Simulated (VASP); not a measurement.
Runs of VASP 6.6.1 on CdTe. The structure is that of space group Cmcm (No. 63), or close to it. The cells are those of the table. 

```tsv
task	cell	gap on the mesh (eV)	pressure (GPa)	largest force (eV/Å)
electric field gradients	a = 4.341, b = 4.341, c = 6.070 Å, angles 90.0, 90.0, 90.5°, 4 atoms	none	0.4	0.05
single point	a = 4.356, b = 4.356, c = 5.908 Å, angles 90.0, 90.0, 90.5°, 4 atoms	none	(a)	0.02
single point	a = 4.356, b = 4.356, c = 6.030 Å, angles 90.0, 90.0, 90.5°, 4 atoms	none	0.4	0.04
single point	a = 4.356, b = 4.356, c = 6.212 Å, angles 90.0, 90.0, 90.5°, 4 atoms	none	-1.0	0.05
electric field gradients	a = 4.297, b = 4.297, c = 6.008 Å, angles 90.0, 90.0, 90.5°, 4 atoms	none	2.0	0.06
```

Alike in all rows: level PBE; potentials or basis VASP PAW PBE potentials, release 64 (Cd, Te); no spin polarisation; k mesh 9 × 9 × 6; cutoff (eV) 520; smearing fermi-dirac 0.05 eV.

Fill in the values left out.

(a) 1.5.

Caveats: spin-orbit coupling is left out, which moves the levels of the heavy elements.

A k mesh can miss the band edges, and the runs leave out spin-orbit coupling on Cd, Te.

A gap of «none» marks levels without a gap at the run's occupations.

Time and hardware: 5 timed runs behind this (inputs of 4 atoms) took 3.9 to 5.1 min of wall time each (median 4.5 min), on one MPI rank of Intel Xeon Platinum 8259CL (Skylake/Cascade Lake) or virtual AMD Turin. Launch command: `mpirun -np 1 vasp_std > vasp.out`. The hosts were shared, so the times are rough.
